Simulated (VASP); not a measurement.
# TiB (Cm) in VASP: notebook

Runs on TiB. Level: PBEsol. Tasks: single point.

Everything below comes from runs of VASP 6.6.1. Logs are shortened: lines on timing, memory, paths and dates and some standing lists are left out, and cuts for length are marked.

## Step 1: The cell of the first run

It takes space group Cm (No. 8, monoclinic). The conventional cell has a = 5.146 Å, b = 2.971 Å, c = 2.971 Å, α = 90.00°, β = 125.26°, γ = 90.00°. Within 2.3 Å of Ti (site symmetry m) lie 4 B at 1.74 to 1.90 Å. Within 2.3 Å of B (site symmetry m) lie 4 Ti at 1.74 to 1.90 Å.

## Step 2: Single point, PBEsol

File INCAR:

```
SYSTEM = TiB
  ALGO = Normal
  EDIFF = 1E-6
  ENCUT = 500
  GGA = PS
  GGA_COMPAT = .False.
  ISIF = 2
  ISMEAR = 0
  LASPH = .True.
  LCHARG = .True.
  LELF = .True.
  LREAL = .False.
  LVHAR = .True.
  LWAVE = .False.
  NBANDS = 14
  NELM = 120
  PREC = Accurate
  SIGMA = 0.15
```

File KPOINTS:

```
k-points
0
Gamma
  20 20 20
  0 0 0
```

File POSCAR:

```
TiB
1.0
    0.0000000000      2.1010000000      2.1010000000
    2.1010000000      0.0000000000      2.1010000000
    2.1010000000      2.1010000000      0.0000000000
Ti B
1 1
Direct
    0.7500000000      0.7500000000      0.7500000000
    0.0336557249      0.0000000000      0.0000000000
```

Potentials or basis: VASP PAW PBE potentials, release 64 (Ti_sv, B).

The run is started by

```bash
> cat potpaw_PBE.64/Ti_sv/POTCAR potpaw_PBE.64/B/POTCAR > POTCAR
> mpirun -np 1 vasp_std > vasp.out
```

OUTCAR:

```text
SYSTEM = TiB
   EDIFF = 1E-6
   ENCUT = 500
   GGA = PS
   ISIF = 2
   ISMEAR = 0
   LASPH = .True.
   LREAL = .False.
   NELM = 120
   PREC = Accurate

 ion  position               nearest neighbor table
   1  0.750  0.750  0.750-   2 1.74   2 1.82   2 1.82   2 1.90
   2  0.034  0.000  0.000-   1 1.74   1 1.82   1 1.82   1 1.90

  LATTYP: Found a face centered cubic cell.
 ALAT       =     4.2020000000

  Lattice vectors:

 A1 = (   0.0000000000,   2.1010000000,   2.1010000000)
 A2 = (   2.1010000000,   0.0000000000,   2.1010000000)
 A3 = (   2.1010000000,   2.1010000000,   0.0000000000)

Analysis of symmetry for initial positions (statically):
=====================================================================
 Subroutine PRICEL returns:
 Original cell was already a primitive cell.

 Routine SETGRP: Setting up the symmetry group for a
 face centered cubic supercell.

 Subroutine GETGRP returns: Found  2 space group operations
 (whereof  2 operations were pure point group operations)
 out of a pool of 48 trial point group operations.

The static configuration has the point symmetry C_1h.

Analysis of symmetry for dynamics (positions and initial velocities):
=====================================================================
 Subroutine PRICEL returns:
 Original cell was already a primitive cell.

 Routine SETGRP: Setting up the symmetry group for a
 face centered cubic supercell.

 Subroutine GETGRP returns: Found  2 space group operations
 (whereof  2 operations were pure point group operations)
 out of a pool of 48 trial point group operations.

The dynamic configuration has the point symmetry C_1h.

 Subroutine INISYM returns: Found  2 space group operations
 (whereof  2 operations are pure point group operations),
 and found     1 'primitive' translations

----------------------------------------------------------------------------------------

                                     Primitive cell

  volume of cell :      18.5485

  direct lattice vectors                    reciprocal lattice vectors
     0.000000000  2.101000000  2.101000000    -0.237981913  0.237981913  0.237981913
     2.101000000  0.000000000  2.101000000     0.237981913 -0.237981913  0.237981913
     2.101000000  2.101000000  0.000000000     0.237981913  0.237981913 -0.237981913

  length of vectors
     2.971262695  2.971262695  2.971262695     0.412196765  0.412196765  0.412196765

  position of ions in fractional coordinates (direct lattice)
     0.750000000  0.750000000  0.750000000
     0.033655725  0.000000000  0.000000000

  ion indices of the primitive-cell ions
   primitive index   ion index
                 1           1
                 2           2

----------------------------------------------------------------------------------------

 KPOINTS: k-points

Automatic generation of k-mesh.
 Grid dimensions read from file:
 generate k-points for:   20   20   20

 Generating k-lattice:

  Cartesian coordinates                     Fractional coordinates (reciprocal lattice)
    -0.011899096  0.011899096  0.011899096     0.050000000  0.000000000  0.000000000
     0.011899096 -0.011899096  0.011899096     0.000000000  0.050000000  0.000000000
     0.011899096  0.011899096 -0.011899096     0.000000000  0.000000000  0.050000000

  Length of vectors
     0.020609838  0.020609838  0.020609838

  Shift w.r.t. Gamma in fractional coordinates (k-lattice)
     0.000000000  0.000000000  0.000000000

 Subroutine IBZKPT returns following result:
 ===========================================

 Found   2112 irreducible k-points:

 Following reciprocal coordinates:
            Coordinates               Weight
  0.000000  0.000000  0.000000      1.000000
  0.050000  0.000000  0.000000      2.000000
  0.000000  0.050000  0.000000      4.000000
  0.050000  0.050000  0.050000      2.000000
  0.100000  0.000000  0.000000      2.000000
  0.000000  0.100000  0.000000      4.000000
[... 16 lines left out ...]
  0.400000  0.000000  0.000000      2.000000
  0.000000  0.400000  0.000000      4.000000
 [... further k-points ...]
   k-points           NKPTS =   2112   k-points in BZ     NKDIM =   2112   number of bands    NBANDS=     14
   number of dos      NEDOS =    301   number of ions     NIONS =      2
   total plane-waves  NPLWV =  13824
   dimension x,y,z NGX =    24 NGY =   24 NGZ =   24
   dimension x,y,z NGXF=    48 NGYF=   48 NGZF=   48
   ions per type =               1   1
   NGX,Y,Z   is equivalent  to a cutoff of  13.43, 13.43, 13.43 a.u.
   NGXF,Y,Z  is equivalent  to a cutoff of  26.86, 26.86, 26.86 a.u.
 SYSTEM =  TiB
   PREC   = accura    normal or accurate (medium, high low for compatibility)
   ISTART =      0    job   : 0-new  1-cont  2-samecut
   ICHARG =      2    charge: 1-file 2-atom 10-const
   ISPIN  =      1    spin polarized calculation?
   LNONCOLLINEAR =      F non collinear calculations
   LSORBIT =      F    spin-orbit coupling
   LASPH  =      T    aspherical Exc in radial PAW
   ENCUT  =  500.0 eV  36.75 Ry    6.06 a.u.   5.42  5.42  5.42*2*pi/ulx,y,z
   NELM   =    120;   NELMIN=  2; NELMDL= -5     # of ELM steps
   EDIFF  = 0.1E-05   stopping-criterion for ELM
   LREAL  =      F    real-space projection
   EDIFFG = 0.1E-04   stopping-criterion for IOM
   NSW    =      0    number of steps for IOM
   IBRION =     -1    ionic relax: 0-MD 1-quasi-New 2-CG
   NFREE  =      0    steps in history (QN), initial steepest desc. (CG)
   ISIF   =      2    stress and relaxation
   ISYM   =      2    0-nonsym 1-usesym 2-fastsym
   POTIM  = 0.5000    time-step for ionic-motion
   TEBEG  =    0.0;   TEEND  =   0.0 temperature during run
   PSTRESS=    0.0 pullay stress
   NELECT =      15.0000    total number of electrons
   NUPDOWN=      -1.0000    fix difference up-down
   EMIN   =  10.00;   EMAX   =-10.00  energy-range for DOS
   EFERMI =   0.00;   METHOD = LEGACY
   ISMEAR =     0;   SIGMA  =   0.15  broadening in eV -4-tet -1-fermi 0-gaus
   EFERMI_NEDOS =   21; number of points for ismear=-14 and -15
   IALGO  =     38    algorithm
   IMIX   =      4    mixing-type and parameters
     AMIX     =   0.40;   BMIX     =  1.00
     AMIX_MAG =   1.60;   BMIX_MAG =  1.00
  volume/ion in A,a.u.               =       9.27        62.59
  Fermi-wavevector in a.u.,A,eV,Ry     =   1.525232  2.882270 31.651671  2.326332
  Thomas-Fermi vector in A             =   2.633430
   LORBIT       =      0    0 simple, 1 ext, 2 COOP (PROOUT), +10 PAW based schemes
   GGA     = PS    functional components
   LHFCALC =     F    Hartree Fock is set to
   AEXX    =    0.0000 exact exchange contribution
   IVDW    =     0    specifies the selected vdW correction
   LEPSILON=     F    determine dielectric tensor
   LRPA    =     F    only Hartree local field effects (RPA)
 non-spin polarized calculation
 Gauss-broadening in eV      SIGMA  =   0.15
  energy-cutoff  :      500.00
  volume of cell :       18.55
 maximum number of plane-waves:       495
 NGX is ok and might be reduce to    24
   NGX = 11   NGY = 11   NGZ = 11

 number of electron      14.9999998 magnetization

 Free energy of the ion-electron system (eV)
  ---------------------------------------------------
  ext. energy  EPLUGINS =         0.00000000
  ---------------------------------------------------
  free energy    TOTEN  =       -10.99469994 eV

  energy without entropy =      -10.98403779  energy(sigma->0) =      -10.98936886

 E-fermi :   9.2085     XC(G=0): -12.9074

 val. band max:        9.2078888911   @ k =  -0.4500  -0.3000   0.1000
 cond. band min:       9.2086181703   @ k =   0.4000   0.0500  -0.4500
 fundamental gap:      0.0007292792
 Fermi energy:         9.2084738796

 k-point     1 :       0.0000    0.0000    0.0000
  band No.  band energies     occupation
      1     -45.4526      2.00000
      2     -21.7516      2.00000
      3     -21.6400      2.00000
      4     -21.5769      2.00000
      5       0.1848      2.00000
      6       7.1194      2.00000
      7       7.2218      2.00000
      8       7.4738      2.00000
      9      12.4279      0.00000
     10      12.4424      0.00000
     11      20.5395      0.00000
     12      21.6863      0.00000
     13      22.0552      0.00000
     14      23.2109      0.00000

 k-point     2 :       0.0500    0.0000    0.0000
  band No.  band energies     occupation
      1     -45.4499      2.00000
      2     -21.7715      2.00000
      3     -21.6432      2.00000
      4     -21.5804      2.00000
      5       0.2578      2.00000
      6       7.0963      2.00000
      7       7.2647      2.00000
      8       7.5076      2.00000
      9      12.3890      0.00000
     10      12.4032      0.00000
     11      20.5475      0.00000
     12      21.6889      0.00000
     13      22.0631      0.00000
     14      23.1430      0.00000

 k-point     3 :       0.0000    0.0500    0.0000
  band No.  band energies     occupation
      1     -45.4499      2.00000
      2     -21.7580      2.00000
      3     -21.6547      2.00000
      4     -21.5820      2.00000
      5       0.2560      2.00000
      6       7.1304      2.00000
      7       7.2258      2.00000
      8       7.4919      2.00000
      9      12.3963      0.00000
     10      12.4103      0.00000
     11      20.5619      0.00000
     12      21.7436      0.00000
     13      21.9891      0.00000
     14      23.1871      0.00000
[... 324 lines left out ...]
 k-point    23 :       0.4000    0.0000    0.0000
  band No.  band energies     occupation
      1     -45.3465      2.00000
      2     -22.4700      2.00000
      3     -21.7565      2.00000
      4     -21.6876      2.00000
      5       3.3442      2.00000
      6       6.7562      2.00000
      7       8.1170      2.00000
      8       8.3733      2.00000
      9      12.7849      0.00000
     10      13.0124      0.00000
     11      15.3434      0.00000
     12      19.1493      0.00000
     13      19.3880      0.00000
     14      21.7524      0.00000

 k-point    24 :       0.0000    0.4000    0.0000
  band No.  band energies     occupation
      1     -45.3460      2.00000
      2     -22.3717      2.00000
      3     -21.8402      2.00000
      4     -21.6857      2.00000
      5       3.2358      2.00000
      6       6.6056      2.00000
      7       7.7493      2.00000
      8       8.1898      2.00000
      9      12.7527      0.00000
     10      13.1657      0.00000
     11      15.9246      0.00000
     12      19.6457      0.00000
     13      20.0220      0.00000
     14      21.8728      0.00000

 [... further k-points ...]

------------------------ aborting loop because EDIFF is reached ----------------------------------------

  FORCE on cell =-STRESS in cart. coord.  units (eV):
  Direction    XX          YY          ZZ          XY          YZ          ZX
  --------------------------------------------------------------------------------------
  -------------------------------------------------------------------------------------
  Total       13.2736504     12.9284302     12.9284302     -2.2624178      0.1217518     -2.2624178
  in kB     1146.5494850   1116.7301072   1116.7301072   -195.4227998     10.5166594   -195.4227991
  external PRESSURE =    1126.6698998 kB  Pullay stress =       0.0000000 kB

 VOLUME and BASIS-vectors are now :
 -----------------------------------------------------------------------------
  energy-cutoff  :      500.00
  volume of cell :       18.55
      direct lattice vectors                 reciprocal lattice vectors
     0.000000000  2.101000000  2.101000000    -0.237981913  0.237981913  0.237981913
     2.101000000  0.000000000  2.101000000     0.237981913 -0.237981913  0.237981913
     2.101000000  2.101000000  0.000000000     0.237981913  0.237981913 -0.237981913

 POSITION                                       TOTAL-FORCE (eV/Angst)
 -----------------------------------------------------------------------------------
      3.15150      3.15150      3.15150        -0.414323      1.501595      1.501595
      0.00000      0.07071      0.07071         0.414323     -1.501595     -1.501595
 -----------------------------------------------------------------------------------
    total drift:                                0.000031     -0.000010     -0.000010

  FREE ENERGIE OF THE ION-ELECTRON SYSTEM (eV)
  ---------------------------------------------------
  free  energy   TOTEN  =       -10.9946999353 eV

  energy  without entropy=      -10.9840377891  energy(sigma->0) =      -10.98936886
```

Run time: 12 min. Hardware: 1 thread of Oxide Virtual Turin-like, shared host; peak memory 0.59 GiB.

What came out:

| Item | Value |
| --- | --- |
| Free energy | -10.9947 eV |
| Pressure | 112.7 GPa |
| Largest force | 2.164 eV/Å |
| Band gap on the k mesh | zero (an odd number of electrons rules out a gap without spin polarisation) |

Forces on the atoms (eV/Å):
```
Ti  -0.414  1.502  1.502
B    0.414 -1.502 -1.502
```

Caveat: the cell differs from its parent crystal (all B atoms moved -0.100 Å, as atom 2 towards its neighbour atom 2 (B) at 2.971 Å); the cell stands under pressure; the PAW data sets were made with another functional, which shifts forces and pressure a little; an odd number of electrons without spin polarisation forces a metal; a magnetic or distorted state may lie lower.

## Step 3: Single point, PBEsol

File INCAR:

```
ALGO = Normal ; EDIFF = 1E-6
ENCUT = 500 ; GGA = PS
GGA_COMPAT = False ; ISIF = 2
ISMEAR = 0 ; LASPH = True
LCHARG = False ; LREAL = False
LWAVE = False ; NBANDS = 14
NELM = 120 ; PREC = Accurate
SIGMA = 0.15
```

File KPOINTS:

```
k-points
0
Gamma
  20 20 20
```

POSCAR, as its differences from that of step 2:

```diff
@@ -9,2 +9,2 @@
     0.7500000000      0.7500000000      0.7500000000
-    0.0336557249      0.0000000000      0.0000000000
+   -0.0252417937      0.0000000000      0.0000000000
```

Potentials or basis: VASP PAW PBE potentials, release 64 (Ti_sv, B).

The run is started by

```bash
> cat potpaw_PBE.64/Ti_sv/POTCAR potpaw_PBE.64/B/POTCAR > POTCAR
> mpirun -np 1 vasp_std > vasp.out
```

OUTCAR:

```text
EDIFF = 1E-6
   ENCUT = 500
   GGA = PS
   ISIF = 2
   ISMEAR = 0
   LASPH = True
   LREAL = False
   NELM = 120
   PREC = Accurate

 ion  position               nearest neighbor table
   1  0.750  0.750  0.750-   2 1.76   2 1.82   2 1.82   2 1.88
   2  0.975  0.000  0.000-   1 1.76   1 1.82   1 1.82   1 1.88

  LATTYP: Found a face centered cubic cell.
 ALAT       =     4.2020000000

  Lattice vectors:

 A1 = (   0.0000000000,   2.1010000000,   2.1010000000)
 A2 = (   2.1010000000,   0.0000000000,   2.1010000000)
 A3 = (   2.1010000000,   2.1010000000,   0.0000000000)

Analysis of symmetry for initial positions (statically):
=====================================================================
 Subroutine PRICEL returns:
 Original cell was already a primitive cell.

 Routine SETGRP: Setting up the symmetry group for a
 face centered cubic supercell.

 Subroutine GETGRP returns: Found  2 space group operations
 (whereof  2 operations were pure point group operations)
 out of a pool of 48 trial point group operations.

The static configuration has the point symmetry C_1h.

[... 175 lines left out ...]
      6       7.1464      2.00000
      7       7.2375      2.00000
      8       7.4141      2.00000
      9      12.4344      0.00000
     10      12.4427      0.00000
     11      20.8366      0.00000
     12      21.7077      0.00000
     13      22.0178      0.00000
     14      22.8776      0.00000
[... 377 lines left out ...]
      1     -45.3420      2.00000
      2     -22.3681      2.00000
      3     -21.8155      2.00000
      4     -21.6986      2.00000
      5       3.2328      2.00000
      6       6.6138      2.00000
      7       7.7963      2.00000
      8       8.1270      2.00000
      9      12.8168      0.00000
     10      13.1274      0.00000
     11      15.9136      0.00000
     12      19.7111      0.00000
     13      20.0015      0.00000
     14      21.7829      0.00000

 [... further k-points ...]

------------------------ aborting loop because EDIFF is reached ----------------------------------------

  FORCE on cell =-STRESS in cart. coord.  units (eV):
  Direction    XX          YY          ZZ          XY          YZ          ZX
  --------------------------------------------------------------------------------------
  -------------------------------------------------------------------------------------
  Total       13.1512475     12.9538503     12.9538503      1.6971462      0.0724298      1.6971463
  in kB     1135.9765860   1118.9258369   1118.9258369    146.5958554      6.2563315    146.5958615
  external PRESSURE =    1124.6094199 kB  Pullay stress =       0.0000000 kB

 VOLUME and BASIS-vectors are now :
 -----------------------------------------------------------------------------
  energy-cutoff  :      500.00
  volume of cell :       18.55
      direct lattice vectors                 reciprocal lattice vectors
     0.000000000  2.101000000  2.101000000    -0.237981913  0.237981913  0.237981913
     2.101000000  0.000000000  2.101000000     0.237981913 -0.237981913  0.237981913
     2.101000000  2.101000000  0.000000000     0.237981913  0.237981913 -0.237981913

 POSITION                                       TOTAL-FORCE (eV/Angst)
 -----------------------------------------------------------------------------------
      3.15150      3.15150      3.15150        -0.231020     -1.135623     -1.135623
      0.00000      2.04797      2.04797         0.231020      1.135623      1.135623
 -----------------------------------------------------------------------------------
    total drift:                                0.000017     -0.000023     -0.000023

  FREE ENERGIE OF THE ION-ELECTRON SYSTEM (eV)
  ---------------------------------------------------
  free  energy   TOTEN  =       -11.0413377115 eV

  energy  without entropy=      -11.0311614775  energy(sigma->0) =      -11.03624959
```

stdout:

```text
POSCAR found type information on POSCAR TiB
 POSCAR found :  2 types and       2 ions
 scaLAPACK will be used
 -----------------------------------------------------------------------------
|                                                                             |
|                                                                             |
|     You enforced a specific xc type in the INCAR file but a different       |
|     I HOPE YOU KNOW WHAT YOU ARE DOING!                                     |
|                                                                             |
 -----------------------------------------------------------------------------

 LDA part: xc-table for (Slater+PW92), standard interpolation
 POSCAR, INCAR and KPOINTS ok, starting setup
 FFT: planning ... GRIDC
 FFT: planning ... GRID_SOFT
 FFT: planning ... GRID
 WAVECAR not read
 entering main loop
```

It took 16 min on 1 thread of Oxide Virtual Turin-like, shared host; peak memory 0.59 GiB.

Results:

```yaml
Free_energy: -11.0413 eV
Pressure: 112.5 GPa
Largest_force: 1.623 eV/Å
Band_gap_on_the_k_mesh: zero (an odd number of electrons rules out a gap without spin polarisation)
```

Forces on the atoms (eV/Å):
```
Ti  -0.231 -1.136 -1.136
B    0.231  1.136  1.136
```

Stress tensor (GPa, compression positive):
```
113.60  14.66  14.66
 14.66 111.89   0.63
 14.66   0.63 111.89
```

Caveat: the cell differs from its parent crystal (all B atoms moved +0.075 Å, as atom 2 towards its neighbour atom 2 (B) at 2.971 Å); the cell stands under pressure; the PAW data sets were made with another functional, which shifts forces and pressure a little; an odd number of electrons without spin polarisation forces a metal; a magnetic or distorted state may lie lower.

(Part 1 of 2 ends here.)
